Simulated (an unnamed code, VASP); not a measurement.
**One calculation of SiW3, two programs**

INCAR

```
  PREC = Accurate
  ENCUT = 520
  EDIFF = 1E-6
  ISMEAR = 0
  SIGMA = 0.15
  LREAL = F
  LASPH = T
  NELM = 80
  ALGO = Fast
  ISIF = 2
  LWAVE = F
  LCHARG = F
  GGA = PE
  NBANDS = 31
```

File KPOINTS:

```
Automatic mesh
0
Gamma
  14 14 14
```

File POSCAR:

```
SiW3
1.0
   -2.4735778813      2.4735778813      2.6037661908
    2.4735778813     -2.4735778813      2.6037661908
    2.4735778813      2.4735778813     -2.6037661908
Si W
1 3
Direct
    0.0000000000      0.0000000000      0.0000000000
    0.5000000000      0.5000000000      0.0000000000
    0.5000000000      0.0000000000      0.5000000000
    0.0000000000      0.5000000000      0.5000000000
```

Input for the unnamed code:

```yaml
crystal:
  lattice:
    - [-2.4735778813, 2.4735778813, 2.6037661908]
    - [2.4735778813, -2.4735778813, 2.6037661908]
    - [2.4735778813, 2.4735778813, -2.6037661908]
  atoms:
    - { symbol: Si, position: [0.0, 0.0, 0.0] }
    - { symbol: W, position: [0.5, 0.5, 0.0] }
    - { symbol: W, position: [0.5, 0.0, 0.5] }
    - { symbol: W, position: [0.0, 0.5, 0.5] }
basis:
  ecutwfc: 420
kpoints:
  mp_grid: { grid: [14, 14, 14] }
hamiltonian:
  xc: pbe
scf:
  occupations: { method: gaussian, width: 0.15 }
output:
  forces: true
  stress: true
  eigenvalues: true
  write_density: true
  write_potential: true
  elf: true
  volumetric_format: npy
```

Change from the starting cell: strain -0.050 along x and y, +0.000 along z, atoms carried along.

Alike in both runs: task single point; functional PBE; k mesh 14 × 14 × 14; occupations gaussian, width 0.15 eV; no spin polarisation.

```csv
,VASP,unnamed code
version,VASP 6.6.1,unnamed code
potentials or method,"VASP PAW PBE potentials, release 64 (Si, W_sv)","scalar-relativistic, plane waves, PAW"
plane-wave cutoff (eV),520,420
valence electrons in the cell,46,46
```

```csv
,VASP,unnamed code,unnamed code less VASP
gap on the k mesh at the Fermi level (eV),none,none,-
pressure (GPa),26.2,25.4,-0.76
"traceless stress, the component that is largest in VASP (GPa)",-16.47,-16.11,+0.352
```

A gap of «none» marks a metal or a gap that the smearing closes.

Neither program's run includes spin-orbit coupling.

How long it took:

- unnamed code: 9.4 s of wall time on 2 threads of an Arm Neoverse V2, started by `dft run input.yaml --threads 2 --pin off --max-ram 5120MiB --backend cpu --events-out ev --progress --plain --runs-dir out`.

Each time is that of a single run on a shared host, so it is rough. A time includes anything else that the run computed. The unnamed code was a development build.
